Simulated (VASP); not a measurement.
# B (Im-3m) in VASP: notebook

The runs below take B through single point, relaxation of cell and atoms, with LDA.

Everything below comes from runs of VASP 6.6.1. Logs are shortened: lines on timing, memory, paths and dates and some standing lists are left out, and cuts for length are marked.

## (1) The cell of the first run

Symmetry: Im-3m, No. 229, cubic system. The conventional cell has a = 2.298 Å, b = 2.298 Å, c = 2.298 Å, α = 90.00°, β = 90.00°, γ = 90.00°. Within 2.6 Å of B (site symmetry m-3m) lie 14 B at 1.99 to 2.30 Å.

This isn't the form of B at room conditions, which is rhombohedral.

## (2) Single point, LDA

File INCAR:

```
SYSTEM = B
PREC = Accurate
ENCUT = 500
EDIFF = 1E-6
ISMEAR = -1
SIGMA = 0.05
LREAL = .False.
LASPH = .True.
NELM = 120
ALGO = Normal
ISIF = 2
LWAVE = .False.
LCHARG = .True.
GGA = CA
LELF = .True.
LVHAR = .True.
NBANDS = 8
GGA_COMPAT = .False.
```

File KPOINTS:

```
regular mesh
0
Gamma
  23 23 23
  0 0 0
```

File POSCAR:

```
B
1.0
   -1.1487543347      1.1487543347      1.1487543347
    1.1487543347     -1.1487543347      1.1487543347
    1.1487543347      1.1487543347     -1.1487543347
B
1
Direct
    0.0000000000      0.0000000000      0.0000000000
```

Potentials or basis: VASP PAW LDA potentials, release 64 (B).

Launch:

```console
$ cat potpaw_LDA.64/B/POTCAR > POTCAR
$ mpirun -np 1 vasp_std > vasp.out
```

OUTCAR:

```text
SYSTEM = B
   PREC = Accurate
   ENCUT = 500
   EDIFF = 1E-6
   ISMEAR = -1
   LREAL = .False.
   LASPH = .True.
   NELM = 120
   ISIF = 2
   GGA = CA

 ion  position               nearest neighbor table
   1  0.000  0.000  0.000-

  LATTYP: Found a body centered cubic cell.
 ALAT       =     2.2975086694

  Lattice vectors:

 A1 = (  -1.1487543347,   1.1487543347,   1.1487543347)
 A2 = (   1.1487543347,  -1.1487543347,   1.1487543347)
 A3 = (   1.1487543347,   1.1487543347,  -1.1487543347)

Analysis of symmetry for initial positions (statically):
=====================================================================
 Subroutine PRICEL returns:
 Original cell was already a primitive cell.

 Routine SETGRP: Setting up the symmetry group for a
 body centered cubic supercell.

 Subroutine GETGRP returns: Found 48 space group operations
 (whereof 48 operations were pure point group operations)
 out of a pool of 48 trial point group operations.

The static configuration has the point symmetry O_h .

Analysis of symmetry for dynamics (positions and initial velocities):
=====================================================================
 Subroutine PRICEL returns:
 Original cell was already a primitive cell.

 Routine SETGRP: Setting up the symmetry group for a
 body centered cubic supercell.

 Subroutine GETGRP returns: Found 48 space group operations
 (whereof 48 operations were pure point group operations)
 out of a pool of 48 trial point group operations.

The dynamic configuration has the point symmetry O_h .

 Subroutine INISYM returns: Found 48 space group operations
 (whereof 48 operations are pure point group operations),
 and found     1 'primitive' translations

----------------------------------------------------------------------------------------

                                     Primitive cell

  volume of cell :       6.0638

  direct lattice vectors                    reciprocal lattice vectors
    -1.148754335  1.148754335  1.148754335     0.000000000  0.435254070  0.435254070
     1.148754335 -1.148754335  1.148754335     0.435254070  0.000000000  0.435254070
     1.148754335  1.148754335 -1.148754335     0.435254070  0.435254070  0.000000000

  length of vectors
     1.989700873  1.989700873  1.989700873     0.615542209  0.615542209  0.615542209

  position of ions in fractional coordinates (direct lattice)
     0.000000000  0.000000000  0.000000000

  ion indices of the primitive-cell ions
   primitive index   ion index
                 1           1

----------------------------------------------------------------------------------------

 KPOINTS: regular mesh

Automatic generation of k-mesh.
 Grid dimensions read from file:
 generate k-points for:   23   23   23

 Generating k-lattice:

  Cartesian coordinates                     Fractional coordinates (reciprocal lattice)
     0.000000000  0.018924090  0.018924090     0.043478261  0.000000000  0.000000000
     0.018924090  0.000000000  0.018924090     0.000000000  0.043478261  0.000000000
     0.018924090  0.018924090  0.000000000     0.000000000  0.000000000  0.043478261

  Length of vectors
     0.026762705  0.026762705  0.026762705

  Shift w.r.t. Gamma in fractional coordinates (k-lattice)
     0.000000000  0.000000000  0.000000000

 Subroutine IBZKPT returns following result:
 ===========================================

 Found    364 irreducible k-points:

 Following reciprocal coordinates:
            Coordinates               Weight
  0.000000  0.000000  0.000000      1.000000
  0.043478  0.000000  0.000000     12.000000
  0.086957  0.000000  0.000000     12.000000
  0.130435  0.000000  0.000000     12.000000
  0.173913  0.000000  0.000000     12.000000
  0.217391  0.000000  0.000000     12.000000
[... 16 lines left out ...]
  0.478261  0.043478  0.000000     24.000000
  0.086957  0.086957  0.000000     24.000000
 [... further k-points ...]
   k-points           NKPTS =    364   k-points in BZ     NKDIM =    364   number of bands    NBANDS=      8
   number of dos      NEDOS =    301   number of ions     NIONS =      1
   total plane-waves  NPLWV =   4096
   dimension x,y,z NGX =    16 NGY =   16 NGZ =   16
   dimension x,y,z NGXF=    32 NGYF=   32 NGZF=   32
   ions per type =               1
   NGX,Y,Z   is equivalent  to a cutoff of  13.37, 13.37, 13.37 a.u.
   NGXF,Y,Z  is equivalent  to a cutoff of  26.74, 26.74, 26.74 a.u.
 SYSTEM =  B
   PREC   = accura    normal or accurate (medium, high low for compatibility)
   ISTART =      0    job   : 0-new  1-cont  2-samecut
   ICHARG =      2    charge: 1-file 2-atom 10-const
   ISPIN  =      1    spin polarized calculation?
   LNONCOLLINEAR =      F non collinear calculations
   LSORBIT =      F    spin-orbit coupling
   LASPH  =      T    aspherical Exc in radial PAW
   ENCUT  =  500.0 eV  36.75 Ry    6.06 a.u.   3.63  3.63  3.63*2*pi/ulx,y,z
   NELM   =    120;   NELMIN=  2; NELMDL= -5     # of ELM steps
   EDIFF  = 0.1E-05   stopping-criterion for ELM
   LREAL  =      F    real-space projection
   EDIFFG = 0.1E-04   stopping-criterion for IOM
   NSW    =      0    number of steps for IOM
   IBRION =     -1    ionic relax: 0-MD 1-quasi-New 2-CG
   NFREE  =      0    steps in history (QN), initial steepest desc. (CG)
   ISIF   =      2    stress and relaxation
   ISYM   =      2    0-nonsym 1-usesym 2-fastsym
   POTIM  = 0.5000    time-step for ionic-motion
   TEBEG  =    0.0;   TEEND  =   0.0 temperature during run
   PSTRESS=    0.0 pullay stress
   NELECT =       3.0000    total number of electrons
   NUPDOWN=      -1.0000    fix difference up-down
   EMIN   =  10.00;   EMAX   =-10.00  energy-range for DOS
   EFERMI =   0.00;   METHOD = LEGACY
   ISMEAR =    -1;   SIGMA  =   0.05  broadening in eV -4-tet -1-fermi 0-gaus
   EFERMI_NEDOS =   21; number of points for ismear=-14 and -15
   IALGO  =     38    algorithm
   IMIX   =      4    mixing-type and parameters
     AMIX     =   0.40;   BMIX     =  1.00
     AMIX_MAG =   1.60;   BMIX_MAG =  1.00
  volume/ion in A,a.u.               =       6.06        40.92
  Fermi-wavevector in a.u.,A,eV,Ry     =   1.294796  2.446810 22.810130  1.676497
  Thomas-Fermi vector in A             =   2.426356
   LORBIT       =      0    0 simple, 1 ext, 2 COOP (PROOUT), +10 PAW based schemes
   GGA     = CA    functional components
   LHFCALC =     F    Hartree Fock is set to
   AEXX    =    0.0000 exact exchange contribution
   IVDW    =     0    specifies the selected vdW correction
   LEPSILON=     F    determine dielectric tensor
   LRPA    =     F    only Hartree local field effects (RPA)
 non-spin polarized calculation
  energy-cutoff  :      500.00
  volume of cell :        6.06
 maximum number of plane-waves:       164
   NGX =  7   NGY =  7   NGZ =  7

 number of electron       3.0000000 magnetization

 Free energy of the ion-electron system (eV)
  ---------------------------------------------------
  ext. energy  EPLUGINS =         0.00000000
  ---------------------------------------------------
  free energy    TOTEN  =        -5.73884057 eV

  energy without entropy =       -5.73737124  energy(sigma->0) =       -5.73810590

 E-fermi :  10.3311     XC(G=0): -12.9197

 val. band max:       10.3229877402   @ k =  -0.3043   0.4783   0.0435
 cond. band min:      10.3805810469   @ k =  -0.3913   0.3913   0.1739
 fundamental gap:      0.0575933067
 Fermi energy:        10.3311175263

 k-point     1 :       0.0000    0.0000    0.0000
  band No.  band energies     occupation
      1      -8.3021      2.00000
      2      25.7321      0.00000
      3      25.7321      0.00000
      4      25.7321      0.00000
      5      44.4828      0.00000
      6      44.4828      0.00000
      7      44.4828      0.00000
      8      48.3435      0.00000

 k-point     2 :       0.0435    0.0000    0.0000
  band No.  band energies     occupation
      1      -8.2168      2.00000
      2      25.4610      0.00000
      3      25.5211      0.00000
      4      25.6810      0.00000
      5      43.6313      0.00000
      6      43.6476      0.00000
      7      44.8969      0.00000
      8      46.8862      0.00000

 k-point     3 :       0.0870    0.0000    0.0000
  band No.  band energies     occupation
      1      -7.9609      2.00000
      2      24.6367      0.00000
      3      24.9435      0.00000
      4      25.5298      0.00000
      5      41.4900      0.00000
      6      41.9800      0.00000
      7      46.0828      0.00000
      8      46.3623      0.00000

 k-point     4 :       0.1304    0.0000    0.0000
  band No.  band energies     occupation
      1      -7.5346      2.00000
      2      23.2552      0.00000
      3      24.1261      0.00000
      4      25.2873      0.00000
      5      39.4651      0.00000
      6      40.2548      0.00000
      7      45.6256      0.00000
      8      47.6117      0.00000

 k-point     5 :       0.1739    0.0000    0.0000
  band No.  band energies     occupation
      1      -6.9384      2.00000
      2      21.3769      0.00000
      3      23.1991      0.00000
      4      24.9688      0.00000
      5      37.9916      0.00000
      6      38.6444      0.00000
      7      45.2596      0.00000
      8      48.7646      0.00000

 k-point     6 :       0.2174    0.0000    0.0000
  band No.  band energies     occupation
      1      -6.1738      2.00000
      2      19.1406      0.00000
      3      22.2625      0.00000
      4      24.5983      0.00000
      5      37.0480      0.00000
      6      37.2045      0.00000
      7      45.2572      0.00000
      8      50.1960      0.00000

 k-point     7 :       0.2609    0.0000    0.0000
  band No.  band energies     occupation
      1      -5.2433      2.00000
      2      16.7113      0.00000
      3      21.3841      0.00000
      4      24.2056      0.00000
      5      35.9563      0.00000
      6      36.5144      0.00000
      7      45.5915      0.00000
      8      51.8003      0.00000

 k-point     8 :       0.3043    0.0000    0.0000
  band No.  band energies     occupation
      1      -4.1529      2.00000
      2      14.2293      0.00000
      3      20.6081      0.00000
      4      23.8223      0.00000
      5      34.9093      0.00000
      6      36.2676      0.00000
      7      46.2205      0.00000
      8      53.2918      0.00000

 k-point     9 :       0.3478    0.0000    0.0000
  band No.  band energies     occupation
      1      -2.9153      2.00000
      2      11.8001      0.00000
      3      19.9628      0.00000
      4      23.4781      0.00000
      5      34.0679      0.00000
      6      36.2060      0.00000
      7      47.0836      0.00000
      8      53.7472      0.00000

 k-point    10 :       0.3913    0.0000    0.0000
  band No.  band energies     occupation
      1      -1.5616      2.00000
      2       9.5137      2.00000
      3      19.4662      0.00000
      4      23.1982      0.00000
      5      33.4355      0.00000
      6      36.2456      0.00000
      7      48.0868      0.00000
      8      53.2775      0.00000
[... 78 lines left out ...]
 k-point    18 :       0.2609    0.0435    0.0000
  band No.  band energies     occupation
      1      -4.6533      2.00000
      2      15.5113      0.00000
      3      20.7551      0.00000
      4      23.7135      0.00000
      5      35.7324      0.00000
      6      36.4179      0.00000
      7      45.8608      0.00000
      8      52.8698      0.00000

 k-point    19 :       0.3043    0.0435    0.0000
  band No.  band energies     occupation
      1      -3.4866      2.00000
      2      13.0472      0.00000
      3      20.0429      0.00000
      4      23.3163      0.00000
      5      34.8682      0.00000
      6      36.3064      0.00000
      7      46.5987      0.00000
      8      53.8933      0.00000

 k-point    20 :       0.3478    0.0435    0.0000
  band No.  band energies     occupation
      1      -2.1840      2.00000
      2      10.6785      0.00192
      3      19.4730      0.00000
      4      22.9768      0.00000
      5      34.1893      0.00000
      6      36.3314      0.00000
      7      47.5269      0.00000
      8      53.4520      0.00000

 k-point    21 :       0.3913    0.0435    0.0000
  band No.  band energies     occupation
      1      -0.7963      2.00000
      2       8.5030      2.00000
      3      19.0580      0.00000
      4      22.7181      0.00000
      5      33.7010      0.00000
      6      36.4163      0.00000
      7      48.5361      0.00000
      8      52.7472      0.00000

 k-point    22 :       0.4348    0.0435    0.0000
  band No.  band energies     occupation
      1       0.5118      2.00000
      2       6.7126      2.00000
      3      18.8061      0.00000
      4      22.5566      0.00000
      5      33.4068      0.00000
      6      36.4976      0.00000
      7      49.4274      0.00000
      8      52.1795      0.00000

 k-point    23 :       0.4783    0.0435    0.0000
  band No.  band energies     occupation
      1       1.1677      2.00000
      2       5.8945      2.00000
      3      18.7216      0.00000
      4      22.5017      0.00000
      5      33.3085      0.00000
      6      36.5302      0.00000
      7      49.8288      0.00000
      8      51.9314      0.00000

 k-point    24 :       0.0870    0.0870    0.0000
  band No.  band energies     occupation
      1      -7.2788      2.00000
      2      22.8148      0.00000
      3      23.5424      0.00000
      4      24.8109      0.00000
      5      38.8208      0.00000
      6      39.6259      0.00000
      7      45.1421      0.00000
      8      48.3213      0.00000

 [... further k-points ...]
[... 5 lines left out ...]
  --------------------------------------------------------------------------------------
  -------------------------------------------------------------------------------------
  Total       -0.1970916     -0.1970916     -0.1970916     -0.0000000     -0.0000000     -0.0000000
  in kB      -52.0759422    -52.0759422    -52.0759422     -0.0000000     -0.0000000     -0.0000000
  external PRESSURE =     -52.0759422 kB  Pullay stress =       0.0000000 kB

 VOLUME and BASIS-vectors are now :
 -----------------------------------------------------------------------------
  energy-cutoff  :      500.00
  volume of cell :        6.06
      direct lattice vectors                 reciprocal lattice vectors
    -1.148754335  1.148754335  1.148754335     0.000000000  0.435254070  0.435254070
     1.148754335 -1.148754335  1.148754335     0.435254070  0.000000000  0.435254070
     1.148754335  1.148754335 -1.148754335     0.435254070  0.435254070  0.000000000

 POSITION                                       TOTAL-FORCE (eV/Angst)
 -----------------------------------------------------------------------------------
      0.00000      0.00000      0.00000         0.000000     -0.000000     -0.000000
 -----------------------------------------------------------------------------------
    total drift:                               -0.000000      0.000000      0.000000

  FREE ENERGIE OF THE ION-ELECTRON SYSTEM (eV)
  ---------------------------------------------------
  free  energy   TOTEN  =        -5.7388405655 eV

  energy  without entropy=       -5.7373712351  energy(sigma->0) =       -5.73810590
```

Wall time 4.6 s (1 thread of Intel Xeon 8481C, shared host); peak memory 0.11 GiB.

Results:

```yaml
Free_energy: -5.7388 eV
Pressure: -5.2 GPa
Band_gap_on_the_k_mesh: zero (an odd number of electrons rules out a gap without spin polarisation)
```

Levels at points of the mesh, in eV from the Fermi level:
```
           k point  band 1  band 2  band 3  band 4  band 5  band 6
(0.00, 0.00, 0.00)  -18.63   15.40   15.40   15.40   34.15   34.15
```

Caveat: the cell stands under tension; an odd number of electrons without spin polarisation forces a metal; a magnetic or distorted state may lie lower.

## (3) Relaxation of cell and atoms, LDA, target pressure -5.5 GPa, at which the enthalpy is minimised

File INCAR:

```
SYSTEM = B
PREC = Accurate ; ENCUT = 500
EDIFF = 1E-7 ; ISMEAR = -1
SIGMA = 0.05 ; LREAL = .FALSE.
LASPH = .TRUE. ; NELM = 120
ALGO = Normal ; ISIF = 3
LWAVE = .FALSE. ; LCHARG = .FALSE.
IBRION = 2 ; NSW = 32
EDIFFG = -0.005 ; PSTRESS = -55.0
GGA_COMPAT = .FALSE. ; NELMIN = 4
```

File KPOINTS:

```
Automatic mesh
0
G
  23 23 23
  0 0 0
```

File POSCAR:

```
B
1.0
   -1.1487543346      1.1487543346      1.1487543346
    1.1487543346     -1.1487543346      1.1487543346
    1.1487543346      1.1487543346     -1.1487543346
B
1
Direct
    0.0000000000      0.0000000000      0.0000000000
```

Potentials or basis: VASP PAW LDA potentials, release 64 (B).

Launch:

```console
$ cat potpaw_LDA.64/B/POTCAR > POTCAR
$ mpirun -np 1 vasp_std > vasp.out
```

It took 6.1 s on 1 thread of Intel Xeon 8481C, shared host; peak memory 0.11 GiB.

The run converged. Its results:

```yaml
Free_energy: -5.7385 eV
Relaxed_volume: 6.07 Å³/atom
Relaxed_cell: a = 1.991 Å, b = 1.991 Å, c = 1.991 Å, α = 109.47°, β = 109.47°, γ = 109.47°
Space_group_after_relaxing_to_0.1_Å: Im-3m (No. 229)
Energy_change_on_relaxing_the_run_minimises_the_enthalpy: +0.3 meV/atom
Ionic_steps: 2
Pressure_after_relaxing: -5.6 GPa
Band_gap_on_the_k_mesh: zero (an odd number of electrons rules out a gap without spin polarisation)
```

Step by step:
| step | energy change (eV) | largest force (eV/Å) | pressure (GPa) | volume (Å³) |
| --- | --- | --- | --- | --- |
| 1 | 0.0000 | 0.0000 | -5.21 | 6.06 |
| 2 | 0.0003 | 0.0000 | -5.58 | 6.07 |

Final structure:
```
B
1.0
    -1.14937    1.14937    1.14937
     1.14937   -1.14937    1.14937
     1.14937    1.14937   -1.14937
B
1
Direct
  0.00000 0.00000 0.00000
```

Levels at points of the mesh, in eV from the Fermi level:
```csv
k point,band 1,band 2,band 3,band 4,band 5
"(0.00, 0.00, 0.00)",-18.61,15.38,15.38,15.38,34.12
```

Caveat: the cell is relaxed towards a set pressure, so the run minimises the enthalpy, not the energy; an odd number of electrons without spin polarisation forces a metal; a magnetic or distorted state may lie lower.

The gap in the log of VASP goes by the Fermi energy; the results here count the filled bands.